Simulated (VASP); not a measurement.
# BaMg2B2 in VASP: further runs

Runs on BaMg2B2. Level: PBE. Tasks: single point, relaxation of cell and atoms.

Everything below comes from runs of VASP 6.6.1. Logs are shortened: lines on timing, memory, paths and dates and some standing lists are left out, and cuts for length are marked.

### Step 1. The cell of the first run

The typed cell holds 5 atoms: a = 5.605 Å, b = 5.605 Å, c = 4.438 Å, α = 66.67°, β = 66.68°, γ = 46.65°.

### Step 2. Single point, PBE

INCAR

```
SYSTEM = BaMg2B2
ALGO     = Fast           ! electronic algorithm
EDIFF    = 1E-6           ! SCF threshold, eV
ENCUT    = 520            ! plane-wave cutoff, eV
GGA      = PE             ! functional
ISIF     = 2              ! what is computed and relaxed
ISMEAR   = 0              ! smearing method
LASPH    = .True.         ! aspherical terms in the spheres
LCHARG   = .False.        ! write CHGCAR
LREAL    = .False.        ! projectors in reciprocal space
LWAVE    = .False.        ! write WAVECAR
NBANDS   = 18             ! bands
NELM     = 80             ! most SCF steps
PREC     = Accurate       ! precision mode
SIGMA    = 0.1            ! smearing width, eV
```

KPOINTS

```
k-points
0
Gamma
  10 10 10
  0 0 0
```

POSCAR

```
BaMg2B2
1.0
    0.0000000000      3.1381408138      4.6437899366
    3.1385539672      0.0000000000      4.6437899366
    3.1385539672      3.1381408138      0.0000000000
Ba Mg B
1 2 2
Direct
    0.0000000000      0.0000000000      0.0000000000
    0.2500000000      0.2500000000      0.2500000000
    0.7500000000      0.7500000000      0.7500000000
    0.5889930074      0.5889930074      0.4110069926
    0.4110069926      0.4110069926      0.5889930074
```

Potentials or basis: VASP PAW PBE potentials, release 64 (Ba_sv, Mg, B).

The run is started by

```
> cat potpaw_PBE.64/Ba_sv/POTCAR potpaw_PBE.64/Mg/POTCAR potpaw_PBE.64/B/POTCAR > POTCAR
> mpirun -np 1 vasp_std > vasp.out
```

OUTCAR:

```text
SYSTEM = BaMg2B2
   EDIFF = 1E-6
   ENCUT = 520
   GGA = PE
   ISIF = 2
   ISMEAR = 0
   LASPH = .True.
   LREAL = .False.
   NELM = 80
   PREC = Accurate

 ion  position               nearest neighbor table
   1  0.000  0.000  0.000-   3 3.21   3 3.21   3 3.21   2 3.21   3 3.21   2 3.21   2 3.21   2 3.21
                             5 3.25   4 3.25   4 3.25   5 3.25   5 3.25   5 3.25   4 3.25   4 3.25
   2  0.250  0.250  0.250-   5 2.68   5 2.68   4 2.68   4 2.68   3 3.14   3 3.14   3 3.14   3 3.14
                             1 3.21   1 3.21   1 3.21   1 3.21
   3  0.750  0.750  0.750-   5 2.68   5 2.68   4 2.68   4 2.68   2 3.14   2 3.14   2 3.14   2 3.14
                             1 3.21   1 3.21   1 3.21   1 3.21
   4  0.589  0.589  0.411-   5 1.65   2 2.68   3 2.68   2 2.68   3 2.68   1 3.25   1 3.25   1 3.25
                             1 3.25
   5  0.411  0.411  0.589-   4 1.65   2 2.68   2 2.68   3 2.68   3 2.68   1 3.25   1 3.25   1 3.25
                             1 3.25

  LATTYP: Found a face centered orthorhombic cell.
 ALAT       =     6.2762816276
 B/A-ratio  =     1.0001316555
 C/A-ratio  =     1.4797901726

  Lattice vectors:

 A1 = (   3.1385539672,   0.0000000000,  -4.6437899366)
 A2 = (   0.0000000000,   3.1381408138,  -4.6437899366)
 A3 = (   3.1385539672,   3.1381408138,   0.0000000000)

Analysis of symmetry for initial positions (statically):
=====================================================================
 Subroutine PRICEL returns:
 Original cell was already a primitive cell.

 Routine SETGRP: Setting up the symmetry group for a
 face centered orthorhombic supercell.

 Subroutine GETGRP returns: Found  8 space group operations
 (whereof  8 operations were pure point group operations)
 out of a pool of  8 trial point group operations.

The static configuration has the point symmetry D_2h.

Analysis of symmetry for dynamics (positions and initial velocities):
=====================================================================
 Subroutine PRICEL returns:
 Original cell was already a primitive cell.

 Routine SETGRP: Setting up the symmetry group for a
 face centered orthorhombic supercell.

 Subroutine GETGRP returns: Found  8 space group operations
 (whereof  8 operations were pure point group operations)
 out of a pool of  8 trial point group operations.

The dynamic configuration has the point symmetry D_2h.

 Subroutine INISYM returns: Found  8 space group operations
 (whereof  8 operations are pure point group operations),
 and found     1 'primitive' translations

[... 106 lines left out ...]
   ISIF   =      2    stress and relaxation
   ISYM   =      2    0-nonsym 1-usesym 2-fastsym
   POTIM  = 0.5000    time-step for ionic-motion
   TEBEG  =    0.0;   TEEND  =   0.0 temperature during run
   PSTRESS=    0.0 pullay stress
   NELECT =      20.0000    total number of electrons
   NUPDOWN=      -1.0000    fix difference up-down
   EMIN   =  10.00;   EMAX   =-10.00  energy-range for DOS
   EFERMI =   0.00;   METHOD = LEGACY
   ISMEAR =     0;   SIGMA  =   0.10  broadening in eV -4-tet -1-fermi 0-gaus
   EFERMI_NEDOS =   21; number of points for ismear=-14 and -15
   IALGO  =     68    algorithm
   IMIX   =      4    mixing-type and parameters
     AMIX     =   0.40;   BMIX     =  1.00
     AMIX_MAG =   1.60;   BMIX_MAG =  1.00
  volume/ion in A,a.u.               =      18.30       123.46
  Fermi-wavevector in a.u.,A,eV,Ry     =   0.986242  1.863726 13.234012  0.972672
  Thomas-Fermi vector in A             =   2.117608
   LORBIT       =      0    0 simple, 1 ext, 2 COOP (PROOUT), +10 PAW based schemes
   GGA     = PE    functional components
   LHFCALC =     F    Hartree Fock is set to
   AEXX    =    0.0000 exact exchange contribution
   IVDW    =     0    specifies the selected vdW correction
   LEPSILON=     F    determine dielectric tensor
   LRPA    =     F    only Hartree local field effects (RPA)
 non-spin polarized calculation
 RMM-DIIS sequential band-by-band and
 Gauss-broadening in eV      SIGMA  =   0.10
  energy-cutoff  :      520.00
  volume of cell :       91.48
 maximum number of plane-waves:      2505
 NGX is ok and might be reduce to    42

 number of electron      20.0000000 magnetization

 Free energy of the ion-electron system (eV)
  ---------------------------------------------------
  ext. energy  EPLUGINS =         0.00000000
  ---------------------------------------------------
  free energy    TOTEN  =       -16.85161836 eV

  energy without entropy =      -16.84152285  energy(sigma->0) =      -16.84657061

 E-fermi :   3.7254     XC(G=0):  -9.6327

 val. band max:        3.7208801664   @ k =  -0.3000   0.2000  -0.0000
 cond. band min:       3.7325284650   @ k =   0.1000   0.1000   0.0000
 fundamental gap:      0.0116482986
 Fermi energy:         3.7254366287

 k-point     1 :       0.0000    0.0000    0.0000
  band No.  band energies     occupation
      1     -23.9019      2.00000
      2      -9.5616      2.00000
      3      -9.0875      2.00000
      4      -9.0875      2.00000
      5      -5.0013      2.00000
      6      -0.5826      2.00000
[... 481 lines left out ...]
      5      -4.4230      2.00000
      6      -1.9017      2.00000
[... 10 lines left out ...]
     17       8.2589      0.00000
     18       9.1429      0.00000

 [... further k-points ...]

------------------------ aborting loop because EDIFF is reached ----------------------------------------

  FORCE on cell =-STRESS in cart. coord.  units (eV):
  Direction    XX          YY          ZZ          XY          YZ          ZX
  --------------------------------------------------------------------------------------
  -------------------------------------------------------------------------------------
  Total        0.2176645      0.2246465      0.2043624     -0.0000000      0.0000000      0.0000000
  in kB        3.8123575      3.9346460      3.5793736     -0.0000000      0.0000000      0.0000000
  external PRESSURE =       3.7754590 kB  Pullay stress =       0.0000000 kB

 VOLUME and BASIS-vectors are now :
 -----------------------------------------------------------------------------
  energy-cutoff  :      520.00
  volume of cell :       91.48
      direct lattice vectors                 reciprocal lattice vectors
     0.000000000  3.138140814  4.643789937    -0.159309034  0.159330008  0.107670676
     3.138553967  0.000000000  4.643789937     0.159309034 -0.159330008  0.107670676
     3.138553967  3.138140814  0.000000000     0.159309034  0.159330008 -0.107670676

 POSITION                                       TOTAL-FORCE (eV/Angst)
 -----------------------------------------------------------------------------------
      0.00000      0.00000      0.00000        -0.000000      0.000000      0.000000
      1.56928      1.56907      2.32189         0.000000      0.000000     -0.000000
      4.70783      4.70721      6.96568         0.000000     -0.000000      0.000000
      3.13855      3.13814      5.47032        -0.000000      0.000000      0.024637
      3.13855      3.13814      3.81726        -0.000000      0.000000     -0.024637
 -----------------------------------------------------------------------------------
    total drift:                               -0.000000      0.000000      0.000000

  FREE ENERGIE OF THE ION-ELECTRON SYSTEM (eV)
  ---------------------------------------------------
  free  energy   TOTEN  =       -16.8516183636 eV

  energy  without entropy=      -16.8415228543  energy(sigma->0) =      -16.84657061
```

OSZICAR:

```text
N       E                     dE             d eps       ncg     rms          rms(c)
DAV:   1     0.761070147273E+02    0.76107E+02   -0.82492E+03  6156   0.947E+02
DAV:   2    -0.136452811961E+02   -0.89752E+02   -0.86107E+02  8244   0.158E+02
DAV:   3    -0.190142448122E+02   -0.53690E+01   -0.53330E+01  8214   0.386E+01
DAV:   4    -0.191232006702E+02   -0.10896E+00   -0.10888E+00  8840   0.533E+00
DAV:   5    -0.191255569349E+02   -0.23563E-02   -0.23560E-02  8464   0.593E-01    0.741E+00
RMM:   6    -0.168740439847E+02    0.22515E+01   -0.39718E+00  6397   0.620E+00    0.392E+00
RMM:   7    -0.168600289298E+02    0.14015E-01   -0.59561E-01  7678   0.290E+00    0.212E+00
RMM:   8    -0.168512056510E+02    0.88233E-02   -0.73115E-02  8243   0.152E+00    0.252E-01
RMM:   9    -0.168514954368E+02   -0.28979E-03   -0.32148E-02  8867   0.644E-01    0.107E-01
RMM:  10    -0.168514272939E+02    0.68143E-04   -0.45215E-03  8786   0.291E-01    0.338E-02
RMM:  11    -0.168515871627E+02   -0.15987E-03   -0.15750E-03 10319   0.123E-01    0.299E-02
RMM:  12    -0.168516115906E+02   -0.24428E-04   -0.22418E-04  9976   0.558E-02    0.986E-03
RMM:  13    -0.168516163174E+02   -0.47268E-05   -0.61592E-05 10072   0.245E-02    0.368E-03
RMM:  14    -0.168516179582E+02   -0.16408E-05   -0.13308E-05  8664   0.128E-02    0.195E-03
RMM:  15    -0.168516183636E+02   -0.40544E-06   -0.40162E-06  7086   0.847E-03
   1 F= -.16851618E+02 E0= -.16846571E+02  d E =-.100955E-01
```

stdout:

```text
POSCAR found type information on POSCAR BaMgB
 POSCAR found :  3 types and       5 ions
 scaLAPACK will be used
 LDA part: xc-table for (Slater+PW92), standard interpolation
 POSCAR, INCAR and KPOINTS ok, starting setup
 FFT: planning ... GRIDC
 FFT: planning ... GRID_SOFT
 FFT: planning ... GRID
 WAVECAR not read
 entering main loop
WARNING in EDDRMM: call to ZHEGV failed, returncode =   6  3     16
WARNING in EDDRMM: call to ZHEGV failed, returncode =   6  3      7
WARNING in EDDRMM: call to ZHEGV failed, returncode =   6  3      6
```

Wall time 4.1 min (1 thread of Intel Xeon 6975P-C (Granite Rapids), shared host); peak memory 0.49 GiB.

Results:

| Item | Value |
| --- | --- |
| Free energy | -16.8516 eV |
| Pressure | 0.4 GPa |
| Largest force | 0.025 eV/Å |
| Band gap on the k mesh | zero (bands 10 and 11 overlap by 1.63 eV) |

Forces on the atoms (eV/Å):
```
Ba   0.000  0.000  0.000
Mg   0.000  0.000  0.000
Mg   0.000  0.000  0.000
B    0.000  0.000  0.025
B    0.000  0.000 -0.025
```

Caveat: spin-orbit coupling is left out, which moves the levels of the heavy elements.

[end of part 1 of 2]
